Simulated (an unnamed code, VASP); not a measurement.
**Two plane-wave programs on MgCd2Se3**

```
Mg Cd Se
1.0
     4.01208    0.00000    0.00000
    -2.00604    3.47456    0.00000
     0.00000    0.00000    9.81252
Mg Cd Se
1 2 3
Cartesian
  0.0000 0.0000 0.0000
  0.0000 2.3164 6.5816
  2.0060 1.1582 3.2309
  0.0000 0.0000 4.9063
  0.0000 2.3164 1.5456
  2.0060 1.1582 8.2669
```

Alike in both runs: task relaxation of cell and atoms; functional PBE; k mesh 12 × 12 × 4; occupations gaussian, width 0.01 eV; no spin polarisation.

```csv
,VASP,unnamed code
version,VASP 6.6.1,unnamed code
potentials or method,"VASP PAW PBE potentials, release 64 (Mg, Cd, Se)","scalar-relativistic, plane waves, PAW"
plane-wave cutoff (eV),600,420
valence electrons in the cell,44,98
```

|  | VASP | unnamed code | unnamed code less VASP |
| --- | --- | --- | --- |
| gap on the k mesh at the Fermi level, each at its own relaxed structure (eV) | 0.16 | 0.19 | +0.021 |
| relaxed volume (Å³/atom) | 22.81 | 22.74 | -0.065 |
| relaxed length of the cell vector where the two differ most in proportion (Å) | 9.824 | 9.813 | -0.0115 |

VASP's potentials hold 44 valence electrons a cell and the unnamed code's 98, so a difference there can come from the potentials and not from the codes.

Run times:

|  | VASP | unnamed code |
| --- | --- | --- |
| wall time | not given | 76 s |
| run on | 1 core | 1 thread |
| processor | Intel Xeon Platinum 8259CL (Skylake/Cascade Lake) | AMD EPYC 7R43 (Zen 3) |
| launch command | `mpirun -np 1 vasp_std > vasp.out` | `dft run input.yaml --threads 1 --pin off --max-ram 2560MiB --backend cpu --events-out ev --progress --plain --runs-dir out` |

Each time is that of a single run on a host shared with other jobs, which can slow it. The unnamed code's time covers its whole relaxation, of 4 steps. The unnamed code was a development build.
